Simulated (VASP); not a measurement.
A run of VASP 6.6.1 is set up as follows.

The input INCAR:

```
SYSTEM = ZrS2
PREC = Accurate
ENCUT = 500
EDIFF = 1E-6
ISMEAR = 0
SIGMA = 0.05
LREAL = .False.
LASPH = .True.
NELM = 120
ALGO = Normal
ISIF = 2
LWAVE = .False.
LCHARG = .False.
GGA = PS
NBANDS = 19
GGA_COMPAT = .False.
```

KPOINTS

```
regular mesh
0
Gamma
  9 9 6
  0 0 0
```

The input POSCAR:

```
ZrS2
1.0
    3.6278318689      0.0000000000      0.0000000000
   -1.8139159344      3.1417945591      0.0000000000
    0.0000000000      0.0000000000      5.8856979426
Zr S
1 2
Direct
    0.0000000000      0.0000000000      0.0000000000
    0.3333333333      0.6666666667      0.2468154498
    0.6666666667      0.3333333333      0.7531845502
```

Potentials or basis: VASP PAW PBE potentials, release 64 (Zr_sv, S).

Command:

```console
$ cat potpaw_PBE.64/Zr_sv/POTCAR potpaw_PBE.64/S/POTCAR > POTCAR
$ mpirun -np 1 vasp_std > vasp.out
```

(1) What does it give for the largest force?

(2) Estimate the band gap on the k mesh.

Results:

(1) 0.019 eV/Å.

(2) 0.81 eV (least direct gap 1.55 eV).

Caveat: the PAW data sets were made with another functional, which shifts forces and pressure a little.

**Experimental background.**

“Stress-Tuned Optical Transitions in Layered 1T-MX2 (M= Hf, Zr, Sn; X= S, Se) Crystals”, 2022, arxiv:2210.12074 quotes, for a bulk crystal of ZrS2: band gap 1.68 eV (indirect).

Against the measured gap of ZrS2, 1.68 eV (indirect; quoted in “Stress-Tuned Optical Transitions in Layered 1T-MX2 (M= Hf, Zr, Sn; X= S, Se) Crystals”, 2022, arxiv:2210.12074), the calculated 0.81 eV is off by -0.87 eV. Spin-orbit coupling on Zr is left out. The value is that of PBEsol on a finite k mesh, which can miss the band edges, without temperature or zero-point motion. Semilocal functionals fall short of measured gaps as a rule.

Timing: the PBEsol single point behind this (3 atoms in its input) took 68 s of wall time on one MPI rank of Intel Xeon Platinum 8375C (Ice Lake). The host was shared, so the time is rough.
